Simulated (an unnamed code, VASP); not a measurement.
**ScAl: VASP beside the unnamed code**

Contents of INCAR:

```
SYSTEM = ScAl
PREC = Accurate ; ENCUT = 520
EDIFF = 1E-6 ; ISMEAR = 0
SIGMA = 0.15 ; LREAL = .FALSE.
LASPH = .TRUE. ; NELM = 80
ALGO = Fast ; ISIF = 2
LWAVE = .FALSE. ; LCHARG = .TRUE.
GGA = PS ; LELF = .TRUE.
LVHAR = .TRUE. ; NBANDS = 38
```

The input KPOINTS:

```
Automatic mesh
0
G
  14 11 5
  0 0 0
```

Contents of POSCAR:

```
ScAl
1.0
   -3.2907146300      0.0000000000      0.0000000000
    0.0000000000      0.0000000000     -4.3368114787
    0.0000000000    -11.2672692002      0.0000000000
Sc Al
4 4
Direct
    0.0000000000      0.7500000000      0.5742288796
    0.5000000000      0.7500000000      0.0853229609
    0.0000000000      0.2500000000      0.8924888766
    0.5000000000      0.2500000000      0.4035829579
    0.0000000000      0.7500000000      0.3125129724
    0.5000000000      0.7500000000      0.8014188911
    0.0000000000      0.2500000000      0.1763929464
    0.5000000000      0.2500000000      0.6652988651
```

Input for the unnamed code:

```yaml
crystal:
  lattice:
    - [-3.29071463, 0.0, 0.0]
    - [0.0, 0.0, -4.3368114787]
    - [0.0, -11.2672692002, 0.0]
  atoms:
    - { symbol: Sc, position: [0.0, 0.75, 0.5742288796] }
    - { symbol: Sc, position: [0.5, 0.75, 0.0853229609] }
    - { symbol: Sc, position: [0.0, 0.25, 0.8924888766] }
    - { symbol: Sc, position: [0.5, 0.25, 0.4035829579] }
    - { symbol: Al, position: [0.0, 0.75, 0.3125129724] }
    - { symbol: Al, position: [0.5, 0.75, 0.8014188911] }
    - { symbol: Al, position: [0.0, 0.25, 0.1763929464] }
    - { symbol: Al, position: [0.5, 0.25, 0.6652988651] }
basis:
  ecutwfc: 420
kpoints:
  mp_grid: { grid: [14, 11, 5] }
hamiltonian:
  xc: pbesol
scf:
  occupations: { method: gaussian, width: 0.15 }
output:
  forces: true
  stress: true
  eigenvalues: true
```

Alike in both runs: task single point; functional PBEsol; k mesh 14 × 11 × 5; occupations gaussian, width 0.15 eV; no spin polarisation.

|  | VASP | unnamed code |
| --- | --- | --- |
| version | VASP 6.6.1 | unnamed code |
| potentials or method | VASP PAW PBE potentials, release 64 (Sc_sv, Al) | scalar-relativistic, plane waves, PAW |
| plane-wave cutoff (eV) | 520 | 420 |
| valence electrons in the cell | 56 | 56 |

|  | VASP | unnamed code | unnamed code less VASP |
| --- | --- | --- | --- |
| gap on the k mesh at the Fermi level (eV) | none | none | - |
| pressure (GPa) | -1.3 | -1.4 | -0.11 |
| traceless stress, the component that is largest in VASP (GPa) | -1.85 | -1.86 | -0.010 |
| rms of the force components (eV/Å) | 0.153 | 0.152 | -0.0016 |

VASP's potentials were made for PBE, not for PBEsol. Atom by atom the forces differ by 0.003 eV/Å (rms over components). A gap of «none» marks a metal or a gap that the smearing closes. With one functional, cell and mesh, what is left measures potentials, basis and numerics.

Run times:

- unnamed code: 13 s of wall time on 2 threads of an Intel Xeon 6975P-C (Granite Rapids), started by `dft run input.yaml --threads 2 --pin off --max-ram 5120MiB --backend cpu --events-out ev --progress --plain --runs-dir out`.

Each time is that of a single run on a host shared with other jobs, which can slow it. A run may also have computed things that aren't shown. The unnamed code was a development build.
